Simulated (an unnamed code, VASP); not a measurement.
# TaSi2 in VASP and in the unnamed code

```
CELL_PARAMETERS angstrom
5.21399 0.14743 0.23705
0.14743 5.27543 -0.16198
0.23705 -0.16198 5.20183
ATOMIC_POSITIONS crystal
Ta 0.67760 0.14149 0.16511
Ta 0.94803 0.26777 0.64725
Ta 0.41466 0.57854 0.52280
Si 0.23446 0.43702 0.04713
Si 0.60195 0.63651 0.00885
Si 0.96688 0.77709 0.82735
Si 0.45360 0.08593 0.69706
Si 0.19093 0.94015 0.21925
Si 0.90559 0.64880 0.28051
```

Alike in both runs: task relaxation of cell and atoms; functional PBE; k mesh 3 × 3 × 3; occupations gaussian, width 0.1 eV; no spin polarisation.

|  | VASP | unnamed code |
| --- | --- | --- |
| version | VASP 6.6.1 | unnamed code |
| potentials or method | VASP PAW PBE potentials, release 64 (Ta_sv_GW, Si) | scalar-relativistic, plane waves, PAW |
| plane-wave cutoff (eV) | 500 | 420 |
| valence electrons in the cell | 63 | 63 |

```csv
,VASP,unnamed code,unnamed code less VASP
"gap on the k mesh at the Fermi level, each at its own relaxed structure (eV)",none,none,-
relaxed volume (Å³/atom),15.39,15.28,-0.108
relaxed length of the cell vector where the two differ most in proportion (Å),5.735,5.170,-0.5653
```

A gap of «none» marks a metal or a gap that the smearing closes. One of these differences is far larger than is usual between the two programs; its cause wasn't traced.

The k mesh is coarse, so the values compare programs but aren't converged. Spin-orbit coupling is off throughout.

How long it took:

|  | VASP | unnamed code |
| --- | --- | --- |
| wall time | not given | 90 s |
| run on | 1 core | 2 threads |
| processor | AMD EPYC 7R13 (Zen 3) | Intel Xeon at 2.5 GHz (Skylake/Cascade Lake) |
| launch command | `mpirun -np 1 vasp_std > vasp.out` | `dft run input.yaml --threads 2 --pin off --max-ram 5120MiB --backend cpu --events-out ev --progress --plain --runs-dir out` |

Each time is that of a single run on a shared host, so it is rough. The unnamed code's time covers its whole relaxation, of 10 steps. The unnamed code was a development build.
